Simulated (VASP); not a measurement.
# CuW (P4/mmm) in VASP: a series of runs

CuW is run at these levels: PBEsol; tasks: single point.

All numbers are computed with VASP 6.6.1; they aren't measurements. Logs are shortened: lines on timing, memory, paths and dates and some standing lists are left out, and cuts for length are marked.

### 1 The cell of the first run

The structure is tetragonal, space group P4/mmm (No. 123). The conventional cell has a = 2.634 Å, b = 2.634 Å, c = 3.904 Å, α = 90.00°, β = 90.00°, γ = 90.00°. W (site symmetry 4/mmm) has 4 W at 2.63 Å and 8 Cu at 2.70 Å within 3.5 Å. Cu (site symmetry 4/mmm) has 4 Cu at 2.63 Å and 8 W at 2.70 Å within 3.5 Å.

### 2 Single point, PBEsol

The input, INCAR:

```
PREC = Accurate
ENCUT = 600
EDIFF = 1E-6
ISMEAR = -1
SIGMA = 0.1
LREAL = False
LASPH = True
NELM = 120
ALGO = Normal
ISIF = 2
LWAVE = False
LCHARG = True
GGA = PS
LELF = True
LVHAR = True
NBANDS = 33
GGA_COMPAT = False
```

The input, KPOINTS:

```
regular mesh
0
Gamma
  6 6 6
```

The input, POSCAR:

```
CuW
1.0
    3.9035453056      0.0000000000      0.0000000000
    0.0000000000      3.7249801650      0.0000000000
    0.0000000000      0.0000000000      3.7249801650
W Cu
2 2
Direct
    0.0000000000      0.0000000000      0.0000000000
    0.0000000000      0.5000000000      0.5000000000
    0.5000000000      0.0000000000      0.5000000000
    0.5000000000      0.5000000000      0.0000000000
```

Potentials or basis: VASP PAW PBE potentials, release 64 (W_sv, Cu).

Run with:

```sh
$ cat potpaw_PBE.64/W_sv/POTCAR potpaw_PBE.64/Cu/POTCAR > POTCAR
$ mpirun -np 1 vasp_std > vasp.out
```

OUTCAR:

```text
PREC = Accurate
   ENCUT = 600
   EDIFF = 1E-6
   ISMEAR = -1
   LREAL = False
   LASPH = True
   NELM = 120
   ISIF = 2
   GGA = PS

 ion  position               nearest neighbor table
   1  0.000  0.000  0.000-   2 2.63   2 2.63   2 2.63   2 2.63   3 2.70   4 2.70   4 2.70   3 2.70
                             3 2.70   4 2.70   3 2.70   4 2.70
   2  0.000  0.500  0.500-   1 2.63   1 2.63   1 2.63   1 2.63   4 2.70   4 2.70   3 2.70   3 2.70
                             3 2.70   4 2.70   4 2.70   3 2.70
   3  0.500  0.000  0.500-   4 2.63   4 2.63   4 2.63   4 2.63   2 2.70   2 2.70   1 2.70   1 2.70
                             1 2.70   2 2.70   1 2.70   2 2.70
   4  0.500  0.500  0.000-   3 2.63   3 2.63   3 2.63   3 2.63   2 2.70   1 2.70   1 2.70   2 2.70
                             1 2.70   2 2.70   2 2.70   1 2.70

  LATTYP: Found a simple tetragonal cell.
 ALAT       =     3.7249801650
 C/A-ratio  =     1.0479372058

  Lattice vectors:

 A1 = (   0.0000000000,   3.7249801650,   0.0000000000)
 A2 = (   0.0000000000,   0.0000000000,   3.7249801650)
 A3 = (   3.9035453056,   0.0000000000,   0.0000000000)

Analysis of symmetry for initial positions (statically):
=====================================================================
 Subroutine PRICEL returns following result:

  LATTYP: Found a simple tetragonal cell.
 ALAT       =     2.6339587345
 C/A-ratio  =     1.4820070089

  Lattice vectors:

 A1 = (   0.0000000000,   1.8624900825,  -1.8624900825)
 A2 = (   0.0000000000,   1.8624900825,   1.8624900825)
 A3 = (   3.9035453056,   0.0000000000,   0.0000000000)

   2 primitive cells build up your supercell.

 Routine SETGRP: Setting up the symmetry group for a
 simple tetragonal supercell.

 Subroutine GETGRP returns: Found 16 space group operations
 (whereof 16 operations were pure point group operations)
 out of a pool of 16 trial point group operations.

The static configuration has the point symmetry D_4h.

Analysis of symmetry for dynamics (positions and initial velocities):
=====================================================================
 Subroutine PRICEL returns following result:

  LATTYP: Found a simple tetragonal cell.
 ALAT       =     2.6339587345
 C/A-ratio  =     1.4820070089

  Lattice vectors:

 A1 = (   0.0000000000,   1.8624900825,  -1.8624900825)
 A2 = (   0.0000000000,   1.8624900825,   1.8624900825)
 A3 = (   3.9035453056,   0.0000000000,   0.0000000000)

   2 primitive cells build up your supercell.

 Routine SETGRP: Setting up the symmetry group for a
 simple tetragonal supercell.

 Subroutine GETGRP returns: Found 16 space group operations
 (whereof 16 operations were pure point group operations)
 out of a pool of 16 trial point group operations.

The dynamic configuration has the point symmetry D_4h.

 Subroutine INISYM returns: Found 16 space group operations
 (whereof 16 operations are pure point group operations),
 and found     2 'primitive' translations

----------------------------------------------------------------------------------------

                                     Primitive cell

  volume of cell :      27.0818

  direct lattice vectors                    reciprocal lattice vectors
     0.000000000  1.862490082 -1.862490082     0.000000000  0.268457805 -0.268457805
     0.000000000  1.862490082  1.862490083     0.000000000  0.268457805  0.268457805
     3.903545306  0.000000000  0.000000000     0.256177378  0.000000000  0.000000000

  length of vectors
     2.633958734  2.633958734  3.903545306     0.379656669  0.379656669  0.256177378

  position of ions in fractional coordinates (direct lattice)
     0.000000000  0.000000000  0.000000000
     0.500000000  0.500000000  0.500000000

  ion indices of the primitive-cell ions
   primitive index   ion index
                 1           1
                 2           3

----------------------------------------------------------------------------------------

 KPOINTS: regular mesh

Automatic generation of k-mesh.
 Grid dimensions read from file:
 generate k-points for:    6    6    6

 Generating k-lattice:

  Cartesian coordinates                     Fractional coordinates (reciprocal lattice)
     0.042696230  0.000000000  0.000000000     0.166666667  0.000000000  0.000000000
     0.000000000  0.044742968  0.000000000     0.000000000  0.166666667  0.000000000
     0.000000000  0.000000000  0.044742968     0.000000000  0.000000000  0.166666667

  Length of vectors
     0.042696230  0.044742968  0.044742968

  Shift w.r.t. Gamma in fractional coordinates (k-lattice)
     0.000000000  0.000000000  0.000000000

 Subroutine IBZKPT returns following result:
 ===========================================

 Found     40 irreducible k-points:

 Following reciprocal coordinates:
            Coordinates               Weight
  0.000000  0.000000  0.000000      1.000000
  0.166667  0.000000  0.000000      2.000000
  0.333333  0.000000  0.000000      2.000000
  0.500000  0.000000  0.000000      1.000000
  0.000000  0.166667  0.000000      4.000000
  0.166667  0.166667  0.000000      8.000000
[... 16 lines left out ...]
  0.333333  0.333333  0.166667     16.000000
  0.500000  0.333333  0.166667      8.000000
 [... further k-points ...]
   k-points           NKPTS =     40   k-points in BZ     NKDIM =     40   number of bands    NBANDS=     33
   number of dos      NEDOS =    301   number of ions     NIONS =      4
   total plane-waves  NPLWV =  28800
   dimension x,y,z NGX =    32 NGY =   30 NGZ =   30
   dimension x,y,z NGXF=    64 NGYF=   60 NGZF=   60
   ions per type =               2   2
   NGX,Y,Z   is equivalent  to a cutoff of  13.63, 13.39, 13.39 a.u.
   NGXF,Y,Z  is equivalent  to a cutoff of  27.26, 26.78, 26.78 a.u.
 SYSTEM =  unknown system
   PREC   = accura    normal or accurate (medium, high low for compatibility)
   ISTART =      0    job   : 0-new  1-cont  2-samecut
   ICHARG =      2    charge: 1-file 2-atom 10-const
   ISPIN  =      1    spin polarized calculation?
   LNONCOLLINEAR =      F non collinear calculations
   LSORBIT =      F    spin-orbit coupling
   LASPH  =      T    aspherical Exc in radial PAW
   ENCUT  =  600.0 eV  44.10 Ry    6.64 a.u.   7.80  7.44  7.44*2*pi/ulx,y,z
   NELM   =    120;   NELMIN=  2; NELMDL= -5     # of ELM steps
   EDIFF  = 0.1E-05   stopping-criterion for ELM
   LREAL  =      F    real-space projection
   EDIFFG = 0.1E-04   stopping-criterion for IOM
   NSW    =      0    number of steps for IOM
   IBRION =     -1    ionic relax: 0-MD 1-quasi-New 2-CG
   NFREE  =      0    steps in history (QN), initial steepest desc. (CG)
   ISIF   =      2    stress and relaxation
   ISYM   =      2    0-nonsym 1-usesym 2-fastsym
   POTIM  = 0.5000    time-step for ionic-motion
   TEBEG  =    0.0;   TEEND  =   0.0 temperature during run
   PSTRESS=    0.0 pullay stress
   NELECT =      50.0000    total number of electrons
   NUPDOWN=      -1.0000    fix difference up-down
   EMIN   =  10.00;   EMAX   =-10.00  energy-range for DOS
   EFERMI =   0.00;   METHOD = LEGACY
   ISMEAR =    -1;   SIGMA  =   0.10  broadening in eV -4-tet -1-fermi 0-gaus
   EFERMI_NEDOS =   21; number of points for ismear=-14 and -15
   IALGO  =     38    algorithm
   IMIX   =      4    mixing-type and parameters
     AMIX     =   0.40;   BMIX     =  1.00
     AMIX_MAG =   1.60;   BMIX_MAG =  1.00
  volume/ion in A,a.u.               =      13.54        91.38
  Fermi-wavevector in a.u.,A,eV,Ry     =   1.594027  3.012275 34.571361  2.540923
  Thomas-Fermi vector in A             =   2.692166
   LORBIT       =      0    0 simple, 1 ext, 2 COOP (PROOUT), +10 PAW based schemes
   GGA     = PS    functional components
   LHFCALC =     F    Hartree Fock is set to
   AEXX    =    0.0000 exact exchange contribution
   IVDW    =     0    specifies the selected vdW correction
   LEPSILON=     F    determine dielectric tensor
   LRPA    =     F    only Hartree local field effects (RPA)
 non-spin polarized calculation
  energy-cutoff  :      600.00
  volume of cell :       54.16
 maximum number of plane-waves:      1836
 NGX is ok and might be reduce to    32

 number of electron      50.0000030 magnetization

 Free energy of the ion-electron system (eV)
  ---------------------------------------------------
  ext. energy  EPLUGINS =         0.00000000
  ---------------------------------------------------
  free energy    TOTEN  =       -34.81295784 eV

  energy without entropy =      -34.72747211  energy(sigma->0) =      -34.77021498

 E-fermi :   9.8028     XC(G=0): -13.5283

 val. band max:        9.7597521376   @ k =   0.5000   0.5000   0.0000
 cond. band min:       9.8319852127   @ k =   0.0000   0.3333   0.3333
 fundamental gap:      0.0722330751
 Fermi energy:         9.8028094151

 k-point     1 :       0.0000    0.0000    0.0000
  band No.  band energies     occupation
      1     -64.0877      2.00000
      2     -63.8968      2.00000
      3     -28.7589      2.00000
      4     -28.7589      2.00000
      5     -28.4007      2.00000
      6     -28.1100      2.00000
[... 25 lines left out ...]
     32      17.4985      0.00000
     33      18.3507      0.00000

 k-point     2 :       0.1667    0.0000    0.0000
  band No.  band energies     occupation
      1     -64.0876      2.00000
      2     -63.8967      2.00000
      3     -28.7588      2.00000
      4     -28.7588      2.00000
      5     -28.4084      2.00000
      6     -28.1148      2.00000
[... 25 lines left out ...]
     32      17.0289      0.00000
     33      17.5000      0.00000

 k-point     3 :       0.3333    0.0000    0.0000
  band No.  band energies     occupation
      1     -64.0873      2.00000
      2     -63.8966      2.00000
      3     -28.7587      2.00000
      4     -28.7587      2.00000
      5     -28.4237      2.00000
      6     -28.1244      2.00000
[... 25 lines left out ...]
     32      16.2117      0.00000
     33      17.5029      0.00000

 k-point     4 :       0.5000    0.0000    0.0000
  band No.  band energies     occupation
      1     -64.0872      2.00000
      2     -63.8965      2.00000
      3     -28.7587      2.00000
      4     -28.7587      2.00000
      5     -28.4314      2.00000
      6     -28.1292      2.00000
[... 25 lines left out ...]
     32      18.2455      0.00000
     33      18.3348      0.00000

 k-point     5 :       0.0000    0.1667    0.0000
  band No.  band energies     occupation
      1     -64.0748      2.00000
      2     -63.9095      2.00000
      3     -28.6989      2.00000
      4     -28.6903      2.00000
      5     -28.3812      2.00000
      6     -28.1294      2.00000
[... 604 lines left out ...]
 k-point    22 :       0.1667    0.3333    0.1667
  band No.  band energies     occupation
      1     -64.0331      2.00000
      2     -63.9504      2.00000
      3     -28.7695      2.00000
      4     -28.3242      2.00000
      5     -28.3127      2.00000
      6     -28.1967      2.00000
[... 25 lines left out ...]
     32      16.8627      0.00000
     33      17.6883      0.00000

 k-point    23 :       0.3333    0.3333    0.1667
  band No.  band energies     occupation
      1     -64.0329      2.00000
      2     -63.9503      2.00000
      3     -28.7680      2.00000
      4     -28.3359      2.00000
      5     -28.3113      2.00000
      6     -28.2061      2.00000
[... 25 lines left out ...]
     32      15.7493      0.00000
     33      17.5749      0.00000

 k-point    24 :       0.5000    0.3333    0.1667
  band No.  band energies     occupation
      1     -64.0328      2.00000
      2     -63.9502      2.00000
      3     -28.7673      2.00000
      4     -28.3418      2.00000
      5     -28.3107      2.00000
      6     -28.2108      2.00000
[... 25 lines left out ...]
     32      14.3731      0.00000
     33      17.5873      0.00000

 [... further k-points ...]

------------------------ aborting loop because EDIFF is reached ----------------------------------------

  FORCE on cell =-STRESS in cart. coord.  units (eV):
  Direction    XX          YY          ZZ          XY          YZ          ZX
  --------------------------------------------------------------------------------------
  -------------------------------------------------------------------------------------
  Total        0.2407102      0.2893252      0.2893252      0.0000000      0.0000000      0.0000000
  in kB        7.1202944      8.5583436      8.5583436      0.0000000      0.0000000      0.0000000
  external PRESSURE =       8.0789939 kB  Pullay stress =       0.0000000 kB

 VOLUME and BASIS-vectors are now :
 -----------------------------------------------------------------------------
  energy-cutoff  :      600.00
  volume of cell :       54.16
      direct lattice vectors                 reciprocal lattice vectors
     3.903545306  0.000000000  0.000000000     0.256177378  0.000000000  0.000000000
     0.000000000  3.724980165  0.000000000     0.000000000  0.268457805  0.000000000
     0.000000000  0.000000000  3.724980165     0.000000000  0.000000000  0.268457805

 POSITION                                       TOTAL-FORCE (eV/Angst)
 -----------------------------------------------------------------------------------
      0.00000      0.00000      0.00000         0.000000      0.000000     -0.000000
      0.00000      1.86249      1.86249         0.000000      0.000000      0.000000
      1.95177      0.00000      1.86249        -0.000000      0.000000     -0.000000
      1.95177      1.86249      0.00000        -0.000000      0.000000     -0.000000
 -----------------------------------------------------------------------------------
    total drift:                                0.000000     -0.000000     -0.000000

  FREE ENERGIE OF THE ION-ELECTRON SYSTEM (eV)
  ---------------------------------------------------
  free  energy   TOTEN  =       -34.8129578448 eV

  energy  without entropy=      -34.7274721066  energy(sigma->0) =      -34.77021498
```

Run time: 77 s. Hardware: 1 thread of Intel Xeon 8481C, shared host; peak memory 0.22 GiB.

Results:

* Free energy: -34.8130 eV
* Pressure: 0.8 GPa
* Band gap on the k mesh: zero (bands 25 and 26 overlap by 1.97 eV)

Stress tensor (GPa, compression positive):
```
0.71 0.00 0.00
0.00 0.86 0.00
0.00 0.00 0.86
```

Levels at points of the mesh, in eV from the Fermi level:
| k point | band 23 | band 24 | band 25 | band 26 | band 27 | band 28 |
| --- | --- | --- | --- | --- | --- | --- |
| (0.00, 0.00, 0.00) | 0.59 | 0.59 | 1.45 | 1.80 | 2.28 | 2.28 |
| (0.50, 0.00, 0.00) | -2.52 | -2.08 | -0.64 | 2.12 | 2.12 | 2.12 |
| (0.00, 0.50, 0.00) | -0.49 | -0.49 | -0.34 | -0.34 | 0.93 | 0.93 |
| (0.50, 0.50, 0.00) | -0.30 | -0.30 | -0.04 | -0.04 | 0.96 | 0.96 |
| (0.00, 0.50, 0.50) | -2.48 | -2.48 | -0.52 | -0.52 | 1.10 | 1.10 |
| (0.50, 0.50, 0.50) | -0.79 | -0.79 | 0.31 | 0.31 | 1.67 | 1.67 |

Caveat: the PAW data sets were made with another functional, which shifts forces and pressure a little; spin-orbit coupling is left out, which moves the levels of the heavy elements.

[end of part 1 of 2]

The gap in the log of VASP goes by the Fermi energy; the results here count the filled bands.